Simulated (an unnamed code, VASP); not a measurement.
HgTe: VASP beside the unnamed code

```
Hg Te
1.0
     4.52339    0.00000    0.00000
    -2.26169    3.91737    0.00000
     0.00000    0.00000   10.25300
Hg Te
3 3
Direct
  0.34860 0.34860 0.00000
  0.00000 0.65140 0.66667
  0.65140 0.00000 0.33333
  0.45631 0.45631 0.50000
  0.00000 0.54369 0.16667
  0.54369 0.00000 0.83333
```

Alike in both runs: functional PBE; dispersion D3(BJ); k mesh 12 × 12 × 4; occupations gaussian, width 0.02 eV; no spin polarisation.

The unnamed code relaxed the structure, and its values are those at the end. VASP's run is a single point on that final structure, the one shown.

|  | VASP | unnamed code |
| --- | --- | --- |
| version | VASP 6.6.1 | unnamed code |
| potentials or method | VASP PAW PBE potentials, release 64 (Hg, Te), cutoff 520 eV | scalar-relativistic, plane waves, PAW |
| valence electrons in the cell | 54 | 108 |

VASP gave:

- gap on the k mesh at the Fermi level (eV): 0.41
- least direct gap on the mesh (eV): 0.62
- pressure (GPa): 0.1
- rms of the force components (eV/Å): 0.011

What did the unnamed code give for the same quantities?

gap on the k mesh at the Fermi level (eV): 0.43; least direct gap on the mesh (eV): 0.63; pressure (GPa): 0.0; rms of the force components (eV/Å): 0.001.

VASP's potentials hold 54 valence electrons a cell and the unnamed code's 108, so a difference there can come from the potentials and not from the codes.

Spin-orbit coupling is off throughout.

Run times:

|  | VASP | unnamed code |
| --- | --- | --- |
| wall time | not given | 6.1 min |
| run on | 1 core | 1 thread |
| processor | Intel Xeon 6975P-C (Granite Rapids) | Intel Xeon at 2.5 GHz (Skylake/Cascade Lake) |
| launch command | `mpirun -np 1 vasp_std > vasp.out` | `dft run input.yaml --threads 1 --pin off --max-ram 2560MiB --backend cpu --events-out ev --progress --plain --runs-dir out` |

Each time is that of a single run on a shared host, so it is rough. The unnamed code's time covers its whole relaxation, of 3 steps. The unnamed code was a development build.
